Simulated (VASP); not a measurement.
A run of VASP 6.6.1 is set up as follows.

The input INCAR:

```
SYSTEM = ReS
ALGO = Normal ; EDIFF = 1E-6
ENCUT = 520 ; GGA = PE
ISIF = 2 ; ISMEAR = 0
ISPIN = 2 ; LASPH = .TRUE.
LCHARG = .FALSE. ; LMAXMIX = 4
LORBIT = 11 ; LREAL = .FALSE.
LWAVE = .FALSE. ; MAGMOM = 0.05 0
NBANDS = 18 ; NELM = 150
PREC = Accurate ; SIGMA = 0.05
```

File KPOINTS:

```
k-points
0
G
  12 12 12
  0 0 0
```

File POSCAR:

```
ReS
1.0
    0.0000000000      2.6356695707      2.6356695707
    2.6356695707      0.0000000000      2.6356695707
    2.6356695707      2.6356695707      0.0000000000
Re S
1 1
Direct
    0.0000000000      0.0000000000      0.0000000000
    0.2500000000      0.2500000000      0.2500000000
```

Potentials or basis: VASP PAW PBE potentials, release 64 (Re, S).

Run with:

```bash
$ cat potpaw_PBE.64/Re/POTCAR potpaw_PBE.64/S/POTCAR > POTCAR
$ mpirun -np 1 vasp_std > vasp.out
```

Problem. What does it give for the net moment?

Solution. 0.03 μB per cell.

Problem. Predict the site moments.

Solution. Re +0.03; S -0.00 μB.

Problem. Predict the pressure.

Solution. -2.2 GPa.

Run time: the PBE single point behind this (2 atoms in its input) needed 54 s (wall time) on one MPI rank of AMD EPYC 9R45 (Zen 5). The host was shared, so the time is rough.
